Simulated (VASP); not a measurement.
# In7NiN8 in VASP: single point with PBEsol+U

Aim: the single point of In7NiN8 with PBEsol+U.

All numbers are computed with VASP 6.6.1; they aren't measurements. Logs are shortened: lines on timing, memory, paths and dates and some standing lists are left out, and cuts for length are marked.

### 1 The cell of the first run

The typed cell holds 16 atoms: a = 7.066 Å, b = 7.066 Å, c = 5.693 Å, α = 90.00°, β = 90.00°, γ = 120.00°.

### 2 Single point, PBEsol+U

File INCAR:

```
SYSTEM = In7NiN8
ALGO     = Normal         ! electronic algorithm
EDIFF    = 1E-6           ! SCF threshold, eV
ENCUT    = 600            ! plane-wave cutoff, eV
GGA      = PS             ! functional
GGA_COMPAT= .False.      
ISIF     = 2              ! what is computed and relaxed
ISMEAR   = 0              ! smearing method
LASPH    = .True.         ! aspherical terms in the spheres
LCHARG   = .True.         ! write CHGCAR
LDAU     = .True.         ! DFT+U
LDAUJ    = 0 0 0        
LDAUL    = 2 -1 -1        ! shell
LDAUPRINT= 1            
LDAUTYPE = 2            
LDAUU    = 5 0 0          ! U, eV
LELF     = .True.         ! ELF
LMAXMIX  = 4              ! l up to which the mixer works
LREAL    = .False.        ! projectors in reciprocal space
LVHAR    = .True.       
LWAVE    = .False.        ! write WAVECAR
NBANDS   = 84             ! bands
NELM     = 200            ! most SCF steps
PREC     = Accurate       ! precision mode
SIGMA    = 0.05           ! smearing width, eV
```

File KPOINTS:

```
k-points
0
Gamma
  3 3 3
  0 0 0
```

File POSCAR:

```
In7NiN8
1.0
    7.0660019000      0.0000000000      0.0000000000
   -3.5330010000      6.1193372000      0.0000000000
    0.0000000000      0.0000000000      5.6930000000
Ni In N
1 7 8
Direct
    0.1669308990      0.3327327703      0.0026910792
    0.1673396771      0.8328528945      0.0043771607
    0.6667650379      0.3322907581      0.0044556123
    0.6667643628      0.8329026081      0.0043207522
    0.3298102262      0.1698491054      0.5030125705
    0.3298336215      0.6584699910      0.5028329448
    0.8411962004      0.1698337180      0.5029327996
    0.8336323863      0.6660643778      0.5048291366
    0.1669277027      0.3326938360      0.3486309314
    0.1687486626      0.8336558090      0.3864407378
    0.6660374942      0.3309197960      0.3865791177
    0.6660910026      0.8336276246      0.3863871006
    0.3225288841      0.1770743436      0.8895742590
    0.3225265043      0.6438656628      0.8893786084
    0.8557968680      0.1771432559      0.8894716433
    0.8336372883      0.6660102473      0.8851280963
```

Potentials or basis: VASP PAW PBE potentials, release 64 (Ni, In_d, N).

Started as:

```bash
$ cat potpaw_PBE.64/Ni/POTCAR potpaw_PBE.64/In_d/POTCAR potpaw_PBE.64/N/POTCAR > POTCAR
$ mpirun -np 1 vasp_std > vasp.out
```

OUTCAR:

```text
SYSTEM = In7NiN8
   EDIFF = 1E-6
   ENCUT = 600
   GGA = PS
   ISIF = 2
   ISMEAR = 0
   LASPH = .True.
   LREAL = .False.
   NELM = 200
   PREC = Accurate

 ion  position               nearest neighbor table
   1  0.167  0.333  0.003-   9 1.97  15 2.01  14 2.01  13 2.01   5 3.47   7 3.47   6 3.47   6 3.48
                             7 3.48   5 3.48   2 3.53   3 3.53   4 3.53   4 3.53   3 3.53   2 3.53
   2  0.167  0.833  0.004-  16 2.15  10 2.18  13 2.21  14 2.21   8 3.50   8 3.51   6 3.51   5 3.51
                             5 3.52   6 3.52   4 3.53   3 3.53   1 3.53   1 3.53   3 3.54   4 3.54
   3  0.667  0.332  0.004-  16 2.15  11 2.18  15 2.21  13 2.21   8 3.50   8 3.51   7 3.51   5 3.51
                             5 3.52   7 3.52   4 3.53   2 3.53   1 3.53   1 3.53   2 3.54   4 3.54
   4  0.667  0.833  0.004-  16 2.15  12 2.18  15 2.21  14 2.21   8 3.50   8 3.51   6 3.51   7 3.51
                             7 3.52   6 3.52   3 3.53   2 3.53   1 3.53   1 3.53   2 3.54   3 3.54
   5  0.330  0.170  0.503-  11 2.16  10 2.16   9 2.18  13 2.20   7 3.45   6 3.45   1 3.47   1 3.48
                             3 3.51   2 3.51   2 3.52   3 3.52   8 3.53   8 3.53   6 3.61   7 3.61
   6  0.330  0.658  0.503-  10 2.16  12 2.16   9 2.18  14 2.20   5 3.45   7 3.45   1 3.47   1 3.48
                             2 3.51   4 3.51   4 3.52   2 3.52   8 3.53   8 3.53   7 3.61   5 3.61
   7  0.841  0.170  0.503-  11 2.16  12 2.16   9 2.18  15 2.20   5 3.45   6 3.45   1 3.47   1 3.48
                             3 3.51   4 3.51   4 3.52   3 3.52   8 3.53   8 3.53   6 3.61   5 3.61
   8  0.834  0.666  0.505-  11 2.16  10 2.16  12 2.16  16 2.17   4 3.50   2 3.50   3 3.50   3 3.51
                             2 3.51   4 3.51   5 3.53   7 3.53   6 3.53   6 3.53   7 3.53   5 3.53
   9  0.167  0.333  0.349-   1 1.97   7 2.18   6 2.18   5 2.18
  10  0.169  0.834  0.386-   8 2.16   5 2.16   6 2.16   2 2.18
  11  0.666  0.331  0.387-   8 2.16   7 2.16   5 2.16   3 2.18
  12  0.666  0.834  0.386-   8 2.16   7 2.16   6 2.16   4 2.18
  13  0.323  0.177  0.890-   1 2.01   5 2.20   2 2.21   3 2.21
  14  0.323  0.644  0.889-   1 2.01   6 2.20   2 2.21   4 2.21
  15  0.856  0.177  0.889-   1 2.01   7 2.20   3 2.21   4 2.21
  16  0.834  0.666  0.885-   2 2.15   3 2.15   4 2.15   8 2.17

  LATTYP: Found a hexagonal cell.
 ALAT       =     7.0660019000
 C/A-ratio  =     0.8056889993

  Lattice vectors:

 A1 = (   7.0660019000,   0.0000000000,   0.0000000000)
 A2 = (  -3.5330010000,   6.1193372000,   0.0000000000)
 A3 = (   0.0000000000,   0.0000000000,   5.6930000000)

Analysis of symmetry for initial positions (statically):
=====================================================================
 Subroutine PRICEL returns:
 Original cell was already a primitive cell.

 Routine SETGRP: Setting up the symmetry group for a
 hexagonal supercell.

 Subroutine GETGRP returns: Found  1 space group operations
 (whereof  1 operations were pure point group operations)
 out of a pool of 24 trial point group operations.

The static configuration has the point symmetry C_1 .

Analysis of symmetry for dynamics (positions and initial velocities):
=====================================================================
 Subroutine PRICEL returns:
 Original cell was already a primitive cell.

 Routine SETGRP: Setting up the symmetry group for a
 hexagonal supercell.

 Subroutine GETGRP returns: Found  1 space group operations
 (whereof  1 operations were pure point group operations)
 out of a pool of 24 trial point group operations.

The dynamic configuration has the point symmetry C_1 .

 Subroutine INISYM returns: Found  1 space group operations
 (whereof  1 operations are pure point group operations),
 and found     1 'primitive' translations

----------------------------------------------------------------------------------------

                                     Primitive cell

  volume of cell :     246.1610

  direct lattice vectors                    reciprocal lattice vectors
     7.066001900  0.000000000  0.000000000     0.141522747  0.081708197  0.000000000
    -3.533001000  6.119337200  0.000000000     0.000000000  0.163416391  0.000000000
     0.000000000  0.000000000  5.693000000     0.000000000  0.000000000  0.175654312
[... 107 lines left out ...]
   ISIF   =      2    stress and relaxation
   ISYM   =      2    0-nonsym 1-usesym 2-fastsym
   POTIM  = 0.5000    time-step for ionic-motion
   TEBEG  =    0.0;   TEEND  =   0.0 temperature during run
   PSTRESS=    0.0 pullay stress
   NELECT =     141.0000    total number of electrons
   NUPDOWN=      -1.0000    fix difference up-down
   EMIN   =  10.00;   EMAX   =-10.00  energy-range for DOS
   EFERMI =   0.00;   METHOD = LEGACY
   ISMEAR =     0;   SIGMA  =   0.05  broadening in eV -4-tet -1-fermi 0-gaus
   EFERMI_NEDOS =   21; number of points for ismear=-14 and -15
   IALGO  =     38    algorithm
   IMIX   =      4    mixing-type and parameters
     AMIX     =   0.40;   BMIX     =  1.00
     AMIX_MAG =   1.60;   BMIX_MAG =  1.00
  volume/ion in A,a.u.               =      15.39       103.82
  Fermi-wavevector in a.u.,A,eV,Ry     =   1.359590  2.569253 25.150180  1.848486
  Thomas-Fermi vector in A             =   2.486325
   LORBIT       =      0    0 simple, 1 ext, 2 COOP (PROOUT), +10 PAW based schemes
 LDA+U is selected, type is set to LDAUTYPE =  2
   angular momentum for each species LDAUL =     2   -1   -1
   U (eV)           for each species LDAUU =   5.0  0.0  0.0
   J (eV)           for each species LDAUJ =   0.0  0.0  0.0
   GGA     = PS    functional components
   LHFCALC =     F    Hartree Fock is set to
   AEXX    =    0.0000 exact exchange contribution
   IVDW    =     0    specifies the selected vdW correction
   LEPSILON=     F    determine dielectric tensor
   LRPA    =     F    only Hartree local field effects (RPA)
 non-spin polarized calculation
 Gauss-broadening in eV      SIGMA  =   0.05
  energy-cutoff  :      600.00
  volume of cell :      246.16
 maximum number of plane-waves:      8226
   NGX = 29   NGY = 29   NGZ = 23

atom =   1  type =  1  l = 2

 onsite density matrix

spin component  1

  0.8431 -0.0000  0.0004 -0.0774 -0.0001
 -0.0000  0.9211 -0.0009 -0.0000 -0.0774
  0.0004 -0.0009  0.6878  0.0003 -0.0012
 -0.0774 -0.0000  0.0003  0.9210 -0.0001
 -0.0001 -0.0774 -0.0012 -0.0001  0.8430

spin component  2

  0.8431 -0.0000  0.0004 -0.0774 -0.0001
 -0.0000  0.9211 -0.0009 -0.0000 -0.0774
  0.0004 -0.0009  0.6878  0.0003 -0.0012
 -0.0774 -0.0000  0.0003  0.9210 -0.0001
 -0.0001 -0.0774 -0.0012 -0.0001  0.8430

 occupancies and eigenvectors

  o =  0.6877  v = -0.0038  0.0077  0.9999 -0.0026  0.0113  0.0000  0.0000  0.0000  0.0000  0.0000      0.0000  0.0000  0.0000  0.0000  0.0000  0.0000  0.0000  0.0000  0.0000  0.0000
  o =  0.6877  v =  0.0000  0.0000  0.0000  0.0000  0.0000 -0.0038  0.0077  0.9999 -0.0026  0.0113      0.0000  0.0000  0.0000  0.0000  0.0000  0.0000  0.0000  0.0000  0.0000  0.0000
  o =  0.7952  v =  0.0000  0.0000  0.0000  0.0000  0.0000  0.5172  0.4165 -0.0080  0.3188  0.6763      0.0000  0.0000  0.0000  0.0000  0.0000  0.0000  0.0000  0.0000  0.0000  0.0000
  o =  0.7952  v =  0.5172  0.4165 -0.0080  0.3188  0.6763  0.0000  0.0000  0.0000  0.0000  0.0000      0.0000  0.0000  0.0000  0.0000  0.0000  0.0000  0.0000  0.0000  0.0000  0.0000
  o =  0.7955  v =  0.6763 -0.3185  0.0120  0.4165 -0.5172  0.0000  0.0000  0.0000  0.0000  0.0000      0.0000  0.0000  0.0000  0.0000  0.0000  0.0000  0.0000  0.0000  0.0000  0.0000
  o =  0.7955  v =  0.0000  0.0000  0.0000  0.0000  0.0000  0.6763 -0.3185  0.0120  0.4165 -0.5172      0.0000  0.0000  0.0000  0.0000  0.0000  0.0000  0.0000  0.0000  0.0000  0.0000
  o =  0.9687  v = -0.4199 -0.5103  0.0006  0.6816  0.3141  0.0000  0.0000  0.0000  0.0000  0.0000      0.0000  0.0000  0.0000  0.0000  0.0000  0.0000  0.0000  0.0000  0.0000  0.0000
  o =  0.9687  v =  0.0000  0.0000  0.0000  0.0000  0.0000 -0.4199 -0.5103  0.0006  0.6816  0.3141      0.0000  0.0000  0.0000  0.0000  0.0000  0.0000  0.0000  0.0000  0.0000  0.0000
  o =  0.9687  v =  0.0000  0.0000  0.0000  0.0000  0.0000 -0.3143  0.6817 -0.0004  0.5101 -0.4199      0.0000  0.0000  0.0000  0.0000  0.0000  0.0000  0.0000  0.0000  0.0000  0.0000
  o =  0.9687  v = -0.3143  0.6817 -0.0004  0.5101 -0.4199  0.0000  0.0000  0.0000  0.0000  0.0000      0.0000  0.0000  0.0000  0.0000  0.0000  0.0000  0.0000  0.0000  0.0000  0.0000

 number of electron     140.9999992 magnetization

 Free energy of the ion-electron system (eV)
  ---------------------------------------------------
  ext. energy  EPLUGINS =         0.00000000
  ---------------------------------------------------
  free energy    TOTEN  =       -89.72850094 eV

  energy without entropy =      -89.71315283  energy(sigma->0) =      -89.72082688

 E-fermi :   6.3757     XC(G=0): -10.8727

 val. band max:        6.3752055562   @ k =   0.0000   0.3333   0.3333
 cond. band min:       6.4188524478   @ k =   0.3333   0.3333   0.3333
 fundamental gap:      0.0436468916
 Fermi energy:         6.3756878585

 k-point     1 :       0.0000    0.0000    0.0000
  band No.  band energies     occupation
      1      -8.9175      2.00000
      2      -8.8783      2.00000
      3      -8.8782      2.00000
      4      -8.8445      2.00000
      5      -8.6465      2.00000
      6      -8.5418      2.00000
[... 1179 lines left out ...]
     81      11.5607      0.00000
     82      11.9116      0.00000
 [bands above 82 left out]

------------------------ aborting loop because EDIFF is reached ----------------------------------------

  FORCE on cell =-STRESS in cart. coord.  units (eV):
  Direction    XX          YY          ZZ          XY          YZ          ZX
  --------------------------------------------------------------------------------------
  -------------------------------------------------------------------------------------
  Total       -7.9018159     -7.8978650     -7.4975673      0.0001535      0.0155584     -0.0047823
  in kB      -51.4301949    -51.4044800    -48.7990799      0.0009989      0.1012643     -0.0311261
  external PRESSURE =     -50.5445849 kB  Pullay stress =       0.0000000 kB

 VOLUME and BASIS-vectors are now :
 -----------------------------------------------------------------------------
  energy-cutoff  :      600.00
  volume of cell :      246.16
      direct lattice vectors                 reciprocal lattice vectors
     7.066001900  0.000000000  0.000000000     0.141522747  0.081708197  0.000000000
    -3.533001000  6.119337200  0.000000000     0.000000000  0.163416391  0.000000000
     0.000000000  0.000000000  5.693000000     0.000000000  0.000000000  0.175654312

 POSITION                                       TOTAL-FORCE (eV/Angst)
 -----------------------------------------------------------------------------------
      0.00399      2.03610      0.01532         0.001251     -0.000056      0.036141
     -1.76005      5.09651      0.02492         0.012776      0.009809      0.020677
      3.53738      2.03340      0.02537        -0.002179     -0.014662      0.020558
      1.76871      5.09681      0.02460        -0.012490      0.007090      0.020362
      1.73036      1.03936      2.86365         0.069045     -0.039783     -0.080850
      0.00423      4.02940      2.86263        -0.000311      0.078196     -0.080849
[... 8 lines left out ...]
      5.42121      1.08400      5.06376         0.582088      0.333142      0.352633
      3.53747      4.07554      5.03903        -0.002583     -0.000217     -0.001025
 -----------------------------------------------------------------------------------
    total drift:                               -0.000128      0.000146      0.000148

  FREE ENERGIE OF THE ION-ELECTRON SYSTEM (eV)
  ---------------------------------------------------
  free  energy   TOTEN  =       -89.7285009385 eV

  energy  without entropy=      -89.7131528315  energy(sigma->0) =      -89.72082688
```

It took 7.4 min on 1 thread of AMD EPYC 9R45 (Zen 5), shared host; peak memory 0.52 GiB.

What came out:

```yaml
Free_energy: -89.7285 eV
Pressure: -5.1 GPa
Largest_force: 0.794 eV/Å
```

Forces in eV/Å, atoms in the order of the input:
```
Ni   0.001  0.000  0.036
In   0.013  0.010  0.021
In  -0.002 -0.015  0.021
In  -0.012  0.007  0.020
In   0.069 -0.040 -0.081
In   0.000  0.078 -0.081
In  -0.068 -0.039 -0.081
In   0.000  0.000 -0.011
N   -0.001  0.005 -0.794
N   -0.009 -0.009 -0.035
N    0.001  0.013 -0.040
N    0.009 -0.007 -0.034
N   -0.581  0.336  0.347
N    0.002 -0.672  0.360
N    0.582  0.333  0.353
N   -0.003  0.000 -0.001
```

Eigenvalues of the final occupation matrices:
```
    site  spin  trace               eigenvalues
site 1 d     1   4.22  0.69 0.80 0.80 0.97 0.97
site 1 d     2   4.22  0.69 0.80 0.80 0.97 0.97
```

Caveat: the k points lie up to 0.37 Å⁻¹ apart; the PAW data sets were made with another functional, which shifts forces and pressure a little; spin-orbit coupling is left out, which moves the levels of the heavy elements; the run has no spin polarisation; U without spin polarisation on a metal has little footing.
